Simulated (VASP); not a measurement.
# AlGaN2 (P-4m2) in VASP: G0W0 quasiparticle levels with r2SCAN

Aim: the G0W0 quasiparticle levels of AlGaN2 with r2SCAN.

Everything below comes from runs of VASP 6.6.1. Logs are shortened: lines on timing, memory, paths and dates and some standing lists are left out, and cuts for length are marked.

## Step 1: The cell of the first run

It takes space group P-4m2 (No. 115, tetragonal). Conventional cell: a = 3.138 Å, b = 3.138 Å, c = 4.423 Å, α = 90.00°, β = 90.00°, γ = 90.00°. Within 2.5 Å of Al (site symmetry -4m2) lie 4 N at 1.89 Å. Within 2.5 Å of N (site symmetry 2mm) lie 2 Al at 1.89 Å and 2 Ga at 1.95 Å. Within 2.6 Å of Ga (site symmetry -4m2) lie 4 N at 1.95 Å.

## Step 2: G0W0 quasiparticle levels, r2SCAN

Input file POSCAR:

```
AlGaN2
1.0
    3.1384692168      0.0000000000      0.0000000000
    0.0000000000      3.1384692168      0.0000000000
    0.0000000000      0.0000000000      4.4227207230
Al N Ga
1 2 1
Direct
    0.0000000000      0.0000000000      0.0000000000
    0.0000000000      0.5000000000      0.2390927587
    0.5000000000      0.0000000000      0.7609072413
    0.5000000000      0.5000000000      0.5000000000
```

Input file INCAR.step1:

```
ALGO     = Normal         # electronic algorithm
EDIFF    = 1E-8           # SCF threshold, eV
ENCUT    = 500            # plane-wave cutoff, eV
ISMEAR   = 0              # smearing method
LASPH    = T              # aspherical terms in the spheres
LCHARG   = F              # write CHGCAR
LMIXTAU  = T            
LREAL    = F              # projectors in reciprocal space
LWAVE    = T              # write WAVECAR
METAGGA  = R2SCAN         # meta-GGA
NELM     = 80             # most SCF steps
PREC     = Accurate       # precision mode
SIGMA    = 0.01           # smearing width, eV
```

Input file INCAR.step2:

```
ALGO     = Exact          # electronic algorithm
EDIFF    = 1E-8           # SCF threshold, eV
ENCUT    = 500            # plane-wave cutoff, eV
ISMEAR   = 0              # smearing method
ISTART   = 1            
LASPH    = T              # aspherical terms in the spheres
LCHARG   = F              # write CHGCAR
LMIXTAU  = T            
LOPTICS  = T              # frequency-dependent dielectric function
LREAL    = F              # projectors in reciprocal space
LWAVE    = T              # write WAVECAR
METAGGA  = R2SCAN         # meta-GGA
NBANDS   = 83             # bands
NELM     = 1              # most SCF steps
PREC     = Accurate       # precision mode
SIGMA    = 0.01           # smearing width, eV
```

Input file INCAR.step3:

```
ALGO     = EVGW0          # electronic algorithm
EDIFF    = 1E-8           # SCF threshold, eV
ENCUT    = 500            # plane-wave cutoff, eV
ENCUTGW  = 80.0           # cutoff of the response function
ISMEAR   = 0              # smearing method
ISTART   = 1            
LASPH    = T              # aspherical terms in the spheres
LCHARG   = F              # write CHGCAR
LMIXTAU  = T            
LREAL    = F              # projectors in reciprocal space
LWAVE    = F              # write WAVECAR
METAGGA  = R2SCAN         # meta-GGA
NBANDS   = 83             # bands
NBANDSGW = 21           
NELMGW   = 1            
NOMEGA   = 96             # frequency points
OMEGAMAX = 30           
PREC     = Accurate       # precision mode
PRECFOCK = Fast         
SIGMA    = 0.01           # smearing width, eV
```

Input file KPOINTS:

```
k-points
0
Gamma
  4 4 4
```

Potentials or basis: VASP PAW PBE potentials, release 64 (Al_GW, N_GW, Ga_d_GW).

Command:

```
$ cat potpaw_PBE.64/Al_GW/POTCAR potpaw_PBE.64/N_GW/POTCAR potpaw_PBE.64/Ga_d_GW/POTCAR > POTCAR
$ cp INCAR.step1 INCAR
$ mpirun -np 1 vasp_std > vasp.out
$ cp INCAR.step2 INCAR
$ mpirun -np 1 vasp_std > vasp.out
$ cp INCAR.step3 INCAR
$ mpirun -np 1 vasp_std > vasp.out
```

OUTCAR:

```text
EDIFF = 1E-8
   ENCUT = 500
   ENCUTGW = 80.0
   ISMEAR = 0
   ISTART = 1
   LASPH = T
   LREAL = F
   METAGGA = R2SCAN
   NELMGW = 1
   PREC = Accurate
   PRECFOCK = Fast

 ion  position               nearest neighbor table
   1  0.000  0.000  0.000-   2 1.89   3 1.89   2 1.89   3 1.89
   2  0.000  0.500  0.239-   1 1.89   1 1.89   4 1.95   4 1.95
   3  0.500  0.000  0.761-   1 1.89   1 1.89   4 1.95   4 1.95
   4  0.500  0.500  0.500-   2 1.95   3 1.95   3 1.95   2 1.95

  LATTYP: Found a simple tetragonal cell.
 ALAT       =     3.1384692168
 C/A-ratio  =     1.4091967827

  Lattice vectors:

 A1 = (   3.1384692168,   0.0000000000,   0.0000000000)
 A2 = (   0.0000000000,   3.1384692168,   0.0000000000)
 A3 = (   0.0000000000,   0.0000000000,   4.4227207230)

Analysis of symmetry for initial positions (statically):
=====================================================================
 Subroutine PRICEL returns:
 Original cell was already a primitive cell.

 Routine SETGRP: Setting up the symmetry group for a
 simple tetragonal supercell.

 Subroutine GETGRP returns: Found  8 space group operations
 (whereof  8 operations were pure point group operations)
 out of a pool of 16 trial point group operations.

The static configuration has the point symmetry D_2d.

Analysis of symmetry for dynamics (positions and initial velocities):
=====================================================================
 Subroutine PRICEL returns:
 Original cell was already a primitive cell.

 Routine SETGRP: Setting up the symmetry group for a
 simple tetragonal supercell.

 Subroutine GETGRP returns: Found  8 space group operations
 (whereof  8 operations were pure point group operations)
 out of a pool of 16 trial point group operations.

The dynamic configuration has the point symmetry D_2d.

 Subroutine INISYM returns: Found  8 space group operations
 (whereof  8 operations are pure point group operations),
 and found     1 'primitive' translations

----------------------------------------------------------------------------------------

                                     Primitive cell

  volume of cell :      43.5638

  direct lattice vectors                    reciprocal lattice vectors
     3.138469217  0.000000000  0.000000000     0.318626671  0.000000000  0.000000000
     0.000000000  3.138469217  0.000000000     0.000000000  0.318626671  0.000000000
     0.000000000  0.000000000  4.422720723     0.000000000  0.000000000  0.226105165

  length of vectors
     3.138469217  3.138469217  4.422720723     0.318626671  0.318626671  0.226105165

  position of ions in fractional coordinates (direct lattice)
     0.000000000  0.000000000  0.000000000
     0.000000000  0.500000000  0.239092759
     0.500000000  0.000000000  0.760907241
     0.500000000  0.500000000  0.500000000

  ion indices of the primitive-cell ions
   primitive index   ion index
                 1           1
                 2           2
                 3           3
                 4           4

----------------------------------------------------------------------------------------

 KPOINTS: k-points

Automatic generation of k-mesh.
 Grid dimensions read from file:
 generate k-points for:    4    4    4

 Generating k-lattice:

  Cartesian coordinates                     Fractional coordinates (reciprocal lattice)
     0.079656668  0.000000000  0.000000000     0.250000000  0.000000000  0.000000000
     0.000000000  0.079656668  0.000000000     0.000000000  0.250000000  0.000000000
     0.000000000  0.000000000  0.056526291     0.000000000  0.000000000  0.250000000

  Length of vectors
     0.079656668  0.079656668  0.056526291

  Shift w.r.t. Gamma in fractional coordinates (k-lattice)
     0.000000000  0.000000000  0.000000000

 Subroutine IBZKPT returns following result:
 ===========================================

 Found     18 irreducible k-points:

 Following reciprocal coordinates:
            Coordinates               Weight
  0.000000  0.000000  0.000000      1.000000
  0.250000  0.000000  0.000000      4.000000
  0.500000  0.000000  0.000000      2.000000
  0.250000  0.250000  0.000000      4.000000
  0.500000  0.250000  0.000000      4.000000
  0.500000  0.500000  0.000000      1.000000
[... 10 lines left out ...]
  0.500000  0.250000  0.500000      4.000000
  0.500000  0.500000  0.500000      1.000000
   k-points           NKPTS =     18   k-points in BZ     NKDIM =     64   number of bands    NBANDS=     83
   number of dos      NEDOS =    301   number of ions     NIONS =      4
   total plane-waves  NPLWV =  18432
   dimension x,y,z NGX =    24 NGY =   24 NGZ =   32
   dimension x,y,z NGXF=    48 NGYF=   48 NGZF=   64
   ions per type =               1   2   1
   NGX,Y,Z   is equivalent  to a cutoff of  12.71, 12.71, 12.03 a.u.
   NGXF,Y,Z  is equivalent  to a cutoff of  25.43, 25.43, 24.06 a.u.
 SYSTEM =  unknown system
   PREC   = accura    normal or accurate (medium, high low for compatibility)
   ISTART =      1    job   : 0-new  1-cont  2-samecut
   ICHARG =      0    charge: 1-file 2-atom 10-const
   ISPIN  =      1    spin polarized calculation?
   LNONCOLLINEAR =      F non collinear calculations
   LSORBIT =      F    spin-orbit coupling
   LASPH  =      T    aspherical Exc in radial PAW
   ENCUT  =  500.0 eV  36.75 Ry    6.06 a.u.   5.72  5.72  8.06*2*pi/ulx,y,z
   NELM   =     60;   NELMIN=  2; NELMDL=  0     # of ELM steps
   EDIFF  = 0.1E-07   stopping-criterion for ELM
   LREAL  =      F    real-space projection
   EDIFFG = 0.1E-06   stopping-criterion for IOM
   NSW    =      0    number of steps for IOM
   IBRION =     -1    ionic relax: 0-MD 1-quasi-New 2-CG
   NFREE  =      0    steps in history (QN), initial steepest desc. (CG)
   ISIF   =      0    stress and relaxation
   ISYM   =      3    0-nonsym 1-usesym 2-fastsym
   POTIM  = 0.5000    time-step for ionic-motion
   TEBEG  =    0.0;   TEEND  =   0.0 temperature during run
   PSTRESS=    0.0 pullay stress
   NELECT =      26.0000    total number of electrons
   NUPDOWN=      -1.0000    fix difference up-down
   EMIN   =  10.00;   EMAX   =-10.00  energy-range for DOS
   EFERMI =   0.00;   METHOD = LEGACY
   ISMEAR =     0;   SIGMA  =   0.01  broadening in eV -4-tet -1-fermi 0-gaus
   EFERMI_NEDOS =   21; number of points for ismear=-14 and -15
   IALGO  =     38    algorithm
   IMIX   =      4    mixing-type and parameters
     AMIX     =   0.40;   BMIX     =  1.00
     AMIX_MAG =   1.60;   BMIX_MAG =  1.00
  volume/ion in A,a.u.               =      10.89        73.50
  Fermi-wavevector in a.u.,A,eV,Ry     =   1.378344  2.604692 25.848775  1.899831
  Thomas-Fermi vector in A             =   2.503414
   LORBIT       =      0    0 simple, 1 ext, 2 COOP (PROOUT), +10 PAW based schemes
   METAGGA = R2SCAN    functional components
   LHFCALC =     T    Hartree Fock is set to
   PRECFOCK=fast      Normal, Fast or Accurate (Low or Medium for compatibility)
   ENCUT4O =  -1.0   cutoff for four orbital integrals eV
   NKREDX  =     1    reduce k-point grid by
   NKREDY  =     1    reduce k-point grid by
   NKREDZ  =     1    reduce k-point grid by
   AEXX    =    1.0000 exact exchange contribution
   HFSCREEN=    0.0000 screening length (either q_TF or 0.3 A-1)
   HFSCREENC=   0.0000 screening length for correlation (either q_TF or 0.3 A-1)
   ENCUTFOCK=  -1.0 apply spherical cutoff to Coloumb kernel
   IVDW    =     0    specifies the selected vdW correction
   LEPSILON=     F    determine dielectric tensor
   LRPA    =     F    only Hartree local field effects (RPA)
   LRPAFORCE           =     F    calculate RPA forces
   ENCUTGW             =  80.0    cutoff for response function in eV
   ENCUTGWSOFT         =  64.0    soft cutoff for Coulomb kernel in GW response function in eV
   ENCUTLF             =  -1.0    cutoff for local field effects
   NELMGW              =     1    number of iterations in solving QP/BSE equation
   NELMHF              =     1    number of iterations in the inner HF iteration
   NKREDLFX            =     1    NKREDLFY  =   1   NKREDLFZ  =   1
 non-spin polarized calculation
 Gauss-broadening in eV      SIGMA  =   0.01
  energy-cutoff  :      500.00
  volume of cell :       43.56
 maximum number of plane-waves:      1136
 NGX is ok and might be reduce to    24
  NGX = 14; NGY = 14; NGZ = 20
   NGX = 11   NGY = 11   NGZ = 17
 maximum number of plane-waves:        86
 NGX is ok and might be reduce to    10

 QP shifts <psi_nk| G(iteration)W_0 |psi_nk>: iteration 1
 for sc-GW calculations column KS-energies equals QP-energies in previous step
 and V_xc(KS)=  KS-energies - (<T + V_ion + V_H > + <T+V_H+V_ion>^1  + <V_x>^1)

 k-point   1 :       0.0000    0.0000    0.0000
  band No.  KS-energies  QP-energies   sigma(KS)   V_xc(KS)     V^pw_x(r,r')   Z            occupation Imag(sigma)

      1     -11.4795     -11.8857     -16.6850     -16.1174     -24.8882       0.7157       2.0000       1.1516
      2      -9.9079     -11.4548     -22.1210     -20.0030     -30.3284       0.7303       2.0000       0.5833
      3      -8.5533     -11.8318     -27.0380     -22.6952     -35.1487       0.7549       2.0000       0.1984
      4      -8.5533     -11.8318     -27.0380     -22.6952     -35.1487       0.7549       2.0000       0.1984
      5      -8.4815     -11.7973     -26.9352     -22.5377     -34.9425       0.7540       2.0000       0.1625
      6      -8.3247     -11.7226     -27.3459     -22.8732     -35.3896       0.7597       2.0000       0.1487
[... 13 lines left out ...]
     20      18.6147      19.6752     -12.4331     -13.8278      -6.9411       0.7604       0.0000      -0.2327
     21      20.8721      21.7494     -10.5955     -11.7424      -4.8218       0.7650       0.0000      -0.2974

 k-point   2 :       0.2500    0.0000    0.0000
  band No.  KS-energies  QP-energies   sigma(KS)   V_xc(KS)     V^pw_x(r,r')   Z            occupation Imag(sigma)

      1     -10.9907     -11.4548     -17.3372     -16.6940     -25.5058       0.7217       2.0000       1.0641
      2      -9.9295     -11.4103     -21.8957     -19.8668     -30.1031       0.7298       2.0000       0.6043
      3      -8.5439     -11.8323     -27.0587     -22.7112     -35.1711       0.7564       2.0000       0.1977
      4      -8.5404     -11.7502     -26.6239     -22.3678     -34.6675       0.7542       2.0000       0.2078
      5      -8.3864     -11.6868     -26.9305     -22.5696     -34.9522       0.7568       2.0000       0.1759
      6      -8.3632     -11.7416     -27.2679     -22.8107     -35.3075       0.7580       2.0000       0.1509
[... 13 lines left out ...]
     20      17.8289      18.8577     -11.8540     -13.1864      -6.6711       0.7722       0.0000      -0.1868
     21      19.2389      19.9322      -9.8436     -10.7247      -4.4803       0.7869       0.0000      -0.2425

 k-point   3 :       0.5000    0.0000    0.0000
  band No.  KS-energies  QP-energies   sigma(KS)   V_xc(KS)     V^pw_x(r,r')   Z            occupation Imag(sigma)

      1     -10.2566     -11.3736     -20.5213     -18.9890     -28.7638       0.7290       2.0000       0.7503
      2     -10.1199     -11.0191     -19.6547     -18.4118     -27.7724       0.7234       2.0000       0.7885
      3      -8.5342     -11.8298     -27.0803     -22.7280     -35.1938       0.7572       2.0000       0.1968
      4      -8.4698     -11.7112     -26.7452     -22.4447     -34.7615       0.7537       2.0000       0.1832
      5      -8.4013     -11.7631     -27.1916     -22.7501     -35.2271       0.7569       2.0000       0.1530
      6      -7.9385     -10.6560     -25.5172     -21.8961     -33.4598       0.7505       2.0000       0.2944
[... 13 lines left out ...]
     20      17.5931      18.4789     -10.4682     -11.5822      -5.4745       0.7952       0.0000      -0.1777
     21      17.6884      18.2626      -8.8102      -9.5260      -3.8617       0.8022       0.0000      -0.1607
[... 329 lines left out ...]
      1     -10.1076     -11.4327     -21.2933     -19.4787     -29.5334       0.7302       2.0000       0.6717
      2      -9.9579     -11.1764     -21.0127     -19.3417     -29.1976       0.7292       2.0000       0.6827
      3      -8.4984     -11.8099     -27.1065     -22.7302     -35.2001       0.7567       2.0000       0.1892
      4      -8.4673     -11.7989     -27.0119     -22.6051     -35.0324       0.7560       2.0000       0.1602
      5      -8.3669     -11.7224     -27.1638     -22.7455     -35.2083       0.7595       2.0000       0.1604
      6      -7.5932      -9.8664     -24.3240     -21.2839     -32.1682       0.7477       2.0000       0.3678
[... 13 lines left out ...]
     20      17.5711      18.5332     -11.1032     -12.3346      -6.1318       0.7813       0.0000      -0.1578
     21      18.1410      18.9724     -10.7534     -11.8084      -5.6705       0.7881       0.0000      -0.1923

 k-point  18 :       0.5000    0.5000    0.5000
  band No.  KS-energies  QP-energies   sigma(KS)   V_xc(KS)     V^pw_x(r,r')   Z            occupation Imag(sigma)

      1      -9.9228     -11.4062     -21.9421     -19.9149     -30.1748       0.7317       2.0000       0.6064
      2      -9.9228     -11.4062     -21.9421     -19.9149     -30.1748       0.7317       2.0000       0.6064
      3      -8.5293     -11.8306     -26.8582     -22.4806     -34.8665       0.7542       2.0000       0.1661
      4      -8.3842     -11.7249     -27.3168     -22.9075     -35.4229       0.7576       2.0000       0.1854
      5      -8.3447     -11.7243     -27.2313     -22.7890     -35.2779       0.7608       2.0000       0.1573
      6      -7.1617      -9.1277     -23.6922     -21.0553     -31.4576       0.7456       2.0000       0.3975
[... 13 lines left out ...]
     20      17.3070      17.9492     -10.2578     -11.0625      -5.5149       0.7980       0.0000      -0.1351
     21      17.5580      18.6302     -11.3716     -12.7405      -6.4673       0.7832       0.0000      -0.1413
```

Wall time 4.9 min (1 thread of Intel Xeon 6975P-C (Granite Rapids), shared host); peak memory 0.63 GiB.

What came out:

```
Quasiparticle gap                                   : 4.35 eV
Least direct quasiparticle gap                      : 4.36 eV
Band gap of the starting levels on the mesh         : 3.36 eV
Least direct gap of the starting levels on the mesh : 3.36 eV
```

Caveat: the k points lie up to 0.50 Å⁻¹ apart; bands, screening cutoff and mesh are small and nothing is extrapolated, so the quasiparticle values aren't converged.
